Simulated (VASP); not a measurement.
Mg2SO:

```
CELL_PARAMETERS angstrom
3.44888 0.00000 0.00000
-1.72444 2.98682 0.00000
0.00000 0.00000 5.63202
ATOMIC_POSITIONS crystal
O 0.66667 0.33333 0.00000
S 0.33333 0.66667 0.50000
Mg 0.66667 0.33333 0.62500
Mg 0.33333 0.66667 0.12500
```

| Quantity | Value |
| --- | --- |
| Program | VASP 6.6.1 |
| Task | relaxation of cell and atoms |
| Functional | PBE |
| Potentials or basis | VASP PAW PBE potentials, release 64 (O, S, Mg) |
| Cutoff | 600 eV |
| k mesh | 12 × 12 × 4 |
| Occupations | fermi-dirac, width 0.02 eV |
| Spin | no spin polarisation |

At the start: pressure 25.4 GPa; volume 14.50 Å³/atom.

Problem. Where does the relaxation end?

Solution. Over 18 steps the energy falls by 440.9 meV/atom and the volume is 17.22 Å³/atom (+18.7 %); space group P3m1 (No. 156, to 0.05 Å).

The path:
```tsv
step	energy change (eV)	largest force (eV/Å)	pressure (GPa)	volume (Å³)
1	0.0000	4.7463	25.35	58.02
2	-1.4590	0.4902	-8.06	79.49
3	-1.6335	1.2031	-3.05	72.82
4	-1.6332	1.2520	-2.73	72.51
5	-1.7399	0.4329	-0.80	70.10
6	-1.7499	0.3196	0.19	69.16
7	-1.7623	0.0689	0.08	68.94
8	-1.7627	0.0821	0.07	68.90
9	-1.7631	0.0376	-0.07	68.98
10	-1.7631	0.0408	-0.22	69.07
11	-1.7632	0.0303	-0.17	69.04
12	-1.7634	0.0207	0.00	68.87
13	-1.7634	0.0192	0.07	68.80
14	-1.7634	0.0185	0.06	68.82
15	-1.7635	0.0103	0.02	68.85
16	-1.7635	0.0098	0.02	68.86
17	-1.7635	0.0056	-0.01	68.89
18	-1.7635	0.0003	0.00	68.88
```

Final structure:
```xyz
4
Lattice="3.6486 0.0000 0.0000 -1.8243 3.1597 0.0000 0.0000 0.0000 5.9747" Properties=species:S:1:pos:R:3 pbc="T T T"
O     1.8243    1.0532    0.0004
S     0.0000    2.1065    2.9631
Mg    1.8243    1.0532    4.0029
Mg    0.0000    2.1065    0.5019
```

Caveat: the volume moved by over 15 % at a fixed basis, so the end points are rough.

The PBE cell relaxation behind this (4 atoms in its input) took 4.3 min of wall time on one MPI rank of AMD EPYC 9R45 (Zen 5). Launch command: `mpirun -np 1 vasp_std > vasp.out`. The host was shared with other jobs.
